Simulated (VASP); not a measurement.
# Cl (P6/mmm) in VASP: relaxation of cell and atoms with PBEsol

Aim: the relaxation of cell and atoms of Cl with PBEsol.

All numbers are computed with VASP 6.6.1; they aren't measurements. Logs are shortened: lines on timing, memory, paths and dates and some standing lists are left out, and cuts for length are marked.

**1. The cell of the first run**

It takes space group P6/mmm (No. 191, hexagonal). Conventional cell: a = 3.658 Å, b = 3.658 Å, c = 2.258 Å, α = 90.00°, β = 90.00°, γ = 120.00°. Within 3.0 Å of Cl (site symmetry 6/mmm) lie 2 Cl at 2.26 Å.

**2. Relaxation of cell and atoms, PBEsol**

Input file INCAR:

```
PREC     = Accurate       # precision mode
ENCUT    = 500            # plane-wave cutoff, eV
EDIFF    = 1E-7           # SCF threshold, eV
ISMEAR   = 0              # smearing method
SIGMA    = 0.1            # smearing width, eV
LREAL    = F              # projectors in reciprocal space
LASPH    = T              # aspherical terms in the spheres
NELM     = 120            # most SCF steps
ALGO     = Normal         # electronic algorithm
ISIF     = 3              # what is computed and relaxed
LWAVE    = F              # write WAVECAR
LCHARG   = F              # write CHGCAR
GGA      = PS             # functional
IBRION   = 2              # ionic algorithm
NSW      = 100            # ionic steps
EDIFFG   = -0.01          # ionic threshold
GGA_COMPAT= F            
NELMIN   = 4
```

Input file KPOINTS:

```
Automatic mesh
0
Gamma
  18 18 24
```

Input file POSCAR:

```
Cl
1.0
    3.6577471231      0.0000000000      0.0000000000
   -1.8288735615      3.1677019292      0.0000000000
    0.0000000000      0.0000000000      2.2584030421
Cl
1
Direct
    0.0000000000      0.0000000000      0.0000000000
```

Potentials or basis: VASP PAW PBE potentials, release 64 (Cl).

The run is started by

```sh
> cat potpaw_PBE.64/Cl/POTCAR > POTCAR
> mpirun -np 1 vasp_std > vasp.out
```

OUTCAR:

```text
PREC = Accurate
   ENCUT = 500
   EDIFF = 1E-7
   ISMEAR = 0
   LREAL = F
   LASPH = T
   NELM = 120
   ISIF = 3
   GGA = PS
   IBRION = 2
   NSW = 100
   EDIFFG = -0.01
   NELMIN = 4

 ion  position               nearest neighbor table
   1  0.000  0.000  0.000-

  LATTYP: Found a hexagonal cell.
 ALAT       =     3.6577471231
 C/A-ratio  =     0.6174300645

  Lattice vectors:

 A1 = (   3.6577471231,   0.0000000000,   0.0000000000)
 A2 = (  -1.8288735615,   3.1677019292,   0.0000000000)
 A3 = (   0.0000000000,   0.0000000000,   2.2584030421)

Analysis of symmetry for initial positions (statically):
=====================================================================
 Subroutine PRICEL returns:
 Original cell was already a primitive cell.

 Routine SETGRP: Setting up the symmetry group for a
 hexagonal supercell.

 Subroutine GETGRP returns: Found 24 space group operations
 (whereof 24 operations were pure point group operations)
 out of a pool of 24 trial point group operations.

The static configuration has the point symmetry D_6h.

Analysis of symmetry for dynamics (positions and initial velocities):
=====================================================================
 Subroutine PRICEL returns:
 Original cell was already a primitive cell.

 Routine SETGRP: Setting up the symmetry group for a
 hexagonal supercell.

 Subroutine GETGRP returns: Found 24 space group operations
 (whereof 24 operations were pure point group operations)
 out of a pool of 24 trial point group operations.

The dynamic configuration has the point symmetry D_6h.

 Subroutine INISYM returns: Found 24 space group operations
 (whereof 24 operations are pure point group operations),
 and found     1 'primitive' translations

----------------------------------------------------------------------------------------

                                     Primitive cell

  volume of cell :      26.1673

  direct lattice vectors                    reciprocal lattice vectors
     3.657747123  0.000000000  0.000000000     0.273392328  0.157843134  0.000000000
    -1.828873562  3.167701929  0.000000000     0.000000000  0.315686268  0.000000000
     0.000000000  0.000000000  2.258403042     0.000000000  0.000000000  0.442790760

  length of vectors
     3.657747123  3.657747123  2.258403042     0.315686268  0.315686268  0.442790760

  position of ions in fractional coordinates (direct lattice)
     0.000000000  0.000000000  0.000000000

  ion indices of the primitive-cell ions
   primitive index   ion index
                 1           1

----------------------------------------------------------------------------------------

 KPOINTS: Automatic mesh

Automatic generation of k-mesh.
 Grid dimensions read from file:
 generate k-points for:   18   18   24

 Generating k-lattice:

  Cartesian coordinates                     Fractional coordinates (reciprocal lattice)
     0.015188463  0.008769063  0.000000000     0.055555556 -0.000000000  0.000000000
     0.000000000  0.017538126  0.000000000     0.000000000  0.055555556  0.000000000
     0.000000000  0.000000000  0.018449615     0.000000000  0.000000000  0.041666667

  Length of vectors
     0.017538126  0.017538126  0.018449615

  Shift w.r.t. Gamma in fractional coordinates (k-lattice)
     0.000000000  0.000000000  0.000000000

 Subroutine IBZKPT returns following result:
 ===========================================

 Found    481 irreducible k-points:

 Following reciprocal coordinates:
            Coordinates               Weight
  0.000000  0.000000  0.000000      1.000000
  0.055556  0.000000  0.000000      6.000000
  0.111111  0.000000  0.000000      6.000000
  0.166667  0.000000  0.000000      6.000000
  0.222222  0.000000  0.000000      6.000000
  0.277778  0.000000  0.000000      6.000000
[... 16 lines left out ...]
  0.333333  0.111111  0.000000     12.000000
  0.388889  0.111111  0.000000     12.000000
 [... further k-points ...]
   k-points           NKPTS =    481   k-points in BZ     NKDIM =    481   number of bands    NBANDS=      7
   number of dos      NEDOS =    301   number of ions     NIONS =      1
   total plane-waves  NPLWV =  12544
   dimension x,y,z NGX =    28 NGY =   28 NGZ =   16
   dimension x,y,z NGXF=    56 NGYF=   56 NGZF=   32
   ions per type =               1
   NGX,Y,Z   is equivalent  to a cutoff of  12.73, 12.73, 11.78 a.u.
   NGXF,Y,Z  is equivalent  to a cutoff of  25.45, 25.45, 23.56 a.u.
 SYSTEM =  unknown system
   PREC   = accura    normal or accurate (medium, high low for compatibility)
   ISTART =      0    job   : 0-new  1-cont  2-samecut
   ICHARG =      2    charge: 1-file 2-atom 10-const
   ISPIN  =      1    spin polarized calculation?
   LNONCOLLINEAR =      F non collinear calculations
   LSORBIT =      F    spin-orbit coupling
   LASPH  =      T    aspherical Exc in radial PAW
   ENCUT  =  500.0 eV  36.75 Ry    6.06 a.u.   6.67  6.67  4.12*2*pi/ulx,y,z
   NELM   =    120;   NELMIN=  4; NELMDL= -5     # of ELM steps
   EDIFF  = 0.1E-06   stopping-criterion for ELM
   LREAL  =      F    real-space projection
   EDIFFG = -.1E-01   stopping-criterion for IOM
   NSW    =    100    number of steps for IOM
   IBRION =      2    ionic relax: 0-MD 1-quasi-New 2-CG
   NFREE  =      1    steps in history (QN), initial steepest desc. (CG)
   ISIF   =      3    stress and relaxation
   ISYM   =      2    0-nonsym 1-usesym 2-fastsym
   POTIM  = 0.5000    time-step for ionic-motion
   TEBEG  =    0.0;   TEEND  =   0.0 temperature during run
   PSTRESS=    0.0 pullay stress
   NELECT =       7.0000    total number of electrons
   NUPDOWN=      -1.0000    fix difference up-down
   EMIN   =  10.00;   EMAX   =-10.00  energy-range for DOS
   EFERMI =   0.00;   METHOD = LEGACY
   ISMEAR =     0;   SIGMA  =   0.10  broadening in eV -4-tet -1-fermi 0-gaus
   EFERMI_NEDOS =   21; number of points for ismear=-14 and -15
   IALGO  =     38    algorithm
   IMIX   =      4    mixing-type and parameters
     AMIX     =   0.40;   BMIX     =  1.00
     AMIX_MAG =   1.60;   BMIX_MAG =  1.00
  volume/ion in A,a.u.               =      26.17       176.59
  Fermi-wavevector in a.u.,A,eV,Ry     =   1.054843  1.993364 15.139109  1.112693
  Thomas-Fermi vector in A             =   2.190018
   LORBIT       =      0    0 simple, 1 ext, 2 COOP (PROOUT), +10 PAW based schemes
   GGA     = PS    functional components
   LHFCALC =     F    Hartree Fock is set to
   AEXX    =    0.0000 exact exchange contribution
   IVDW    =     0    specifies the selected vdW correction
   LEPSILON=     F    determine dielectric tensor
   LRPA    =     F    only Hartree local field effects (RPA)
 conjugate gradient relaxation of ions
 non-spin polarized calculation
 Gauss-broadening in eV      SIGMA  =   0.10
  energy-cutoff  :      500.00
  volume of cell :       26.17
 maximum number of plane-waves:       704
 NGX is ok and might be reduce to    28

--------------------------------------- Ionic step        1  -------------------------------------------

 number of electron       6.9999999 magnetization

 Free energy of the ion-electron system (eV)
  ---------------------------------------------------
  ext. energy  EPLUGINS =         0.00000000
  ---------------------------------------------------
  free energy    TOTEN  =        -1.83727705 eV

  energy without entropy =       -1.83091044  energy(sigma->0) =       -1.83409374

------------------------ aborting loop because EDIFF is reached ----------------------------------------

  FORCE on cell =-STRESS in cart. coord.  units (eV):
  Direction    XX          YY          ZZ          XY          YZ          ZX
  --------------------------------------------------------------------------------------
  -------------------------------------------------------------------------------------
  Total       -0.0902908     -0.0902908      0.5190291     -0.0000000     -0.0000000      0.0000000
  in kB       -5.5283369     -5.5283369     31.7791905     -0.0000000     -0.0000000      0.0000000
  external PRESSURE =       6.9075056 kB  Pullay stress =       0.0000000 kB
[... 20 lines left out ...]
  energy  without entropy=       -1.8309104386  energy(sigma->0) =       -1.83409374

--------------------------------------- Ionic step        2  -------------------------------------------

 number of electron       7.0000001 magnetization

 E-fermi :  -0.0082     XC(G=0):  -8.3469

 val. band max:       -0.0207333882   @ k =   0.1111   0.1111   0.5000
 cond. band min:      -0.0071335025   @ k =   0.2778   0.1667   0.5000
 fundamental gap:      0.0135998857
 Fermi energy:        -0.0082092156

 k-point     1 :       0.0000    0.0000    0.0000
  band No.  band energies     occupation
      1     -16.0774      2.00000
      2      -2.0205      2.00000
      3      -2.0205      2.00000
      4       4.4609      0.00000
      5       5.9600      0.00000
      6      11.3554      0.00000
      7      11.3554      0.00000
[... 293 lines left out ...]
  FREE ENERGIE OF THE ION-ELECTRON SYSTEM (eV)
  ---------------------------------------------------
  free  energy   TOTEN  =        -1.8409295315 eV

  energy  without entropy=       -1.8357199005  energy(sigma->0) =       -1.83832472

[... ionic steps 4 to 7 ...]

--------------------------------------- Ionic step        8  -------------------------------------------

 number of electron       6.9999998 magnetization

------------------------ aborting loop because EDIFF is reached ----------------------------------------

  FORCE on cell =-STRESS in cart. coord.  units (eV):
  Direction    XX          YY          ZZ          XY          YZ          ZX
  --------------------------------------------------------------------------------------
  -------------------------------------------------------------------------------------
  Total       -0.0024330     -0.0024330     -0.0706971     -0.0000000     -0.0000000      0.0000000
  in kB       -0.1589719     -0.1589719     -4.6193605     -0.0000000     -0.0000000      0.0000000
  external PRESSURE =      -1.6457681 kB  Pullay stress =       0.0000000 kB
[... 55 lines left out ...]
  energy  without entropy=       -1.8404341319  energy(sigma->0) =       -1.84251534

--------------------------------------- Ionic step       10  -------------------------------------------

 number of electron       6.9999998 magnetization

 Free energy of the ion-electron system (eV)
  ---------------------------------------------------
  ext. energy  EPLUGINS =         0.00000000
  ---------------------------------------------------
  free energy    TOTEN  =        -1.84531348 eV

  energy without entropy =       -1.84131323  energy(sigma->0) =       -1.84331336

 E-fermi :   0.7631     XC(G=0):  -8.7661

 val. band max:        0.7582999350   @ k =   0.2222   0.1667   0.4583
 cond. band min:       0.7664067496   @ k =   0.0556   0.0000   0.3750
 fundamental gap:      0.0081068147
 Fermi energy:         0.7630931292

 k-point     1 :       0.0000    0.0000    0.0000
  band No.  band energies     occupation
      1     -15.6587      2.00000
      2      -1.2561      2.00000
      3      -1.2561      2.00000
      4       5.3862      0.00000
      5       6.7399      0.00000
      6      12.1818      0.00000
      7      12.1818      0.00000
[... 258 lines left out ...]
  FREE ENERGIE OF THE ION-ELECTRON SYSTEM (eV)
  ---------------------------------------------------
  free  energy   TOTEN  =        -1.8453134849 eV

  energy  without entropy=       -1.8413132301  energy(sigma->0) =       -1.84331336

 reached required accuracy - stopping structural energy minimisation
```

Wall time 7.4 min (1 thread of Oxide Virtual Turin-like, shared host); peak memory 0.16 GiB.

What came out:

```yaml
Free_energy: -1.8453 eV
Relaxed_volume: 24.47 Å³/atom
Relaxed_cell: a = 3.513 Å, b = 3.513 Å, c = 2.289 Å, α = 90.00°, β = 90.00°, γ = 120.00°
Space_group_after_relaxing_to_0.1_Å: P6/mmm (No. 191)
Energy_gained_by_relaxing: 8.0 meV/atom
Ionic_steps: 10
Pressure_after_relaxing: 0.0 GPa
Band_gap_on_the_k_mesh: zero (an odd number of electrons rules out a gap without spin polarisation)
```

Step by step:
```
step  energy change (eV)  largest force (eV/Å)  pressure (GPa)  volume (Å³)
   1              0.0000                0.0000            0.69        26.17
   2             -0.0010                0.0000           -1.44        26.59
   3             -0.0037                0.0000           -0.49        26.39
   4             -0.0046                0.0000           -0.46        26.15
   5             -0.0068                0.0000           -0.36        25.41
   6             -0.0075                0.0000            0.00        23.97
   7             -0.0080                0.0000           -0.19        24.60
   8             -0.0080                0.0000           -0.16        24.52
   9             -0.0073                0.0000            0.58        24.29
  10             -0.0080                0.0000           -0.01        24.47
```

Final structure:
```yaml
crystal:
  lattice:
    - [3.51336, 0.00000, 0.00000]
    - [-1.75668, 3.04266, 0.00000]
    - [0.00000, 0.00000, 2.28896]
  atoms:
    - { symbol: Cl, position: [0.00000, 0.00000, 0.00000] }
```

Caveat: the PAW data sets were made with another functional, which shifts forces and pressure a little; an odd number of electrons without spin polarisation forces a metal; a magnetic or distorted state may lie lower.
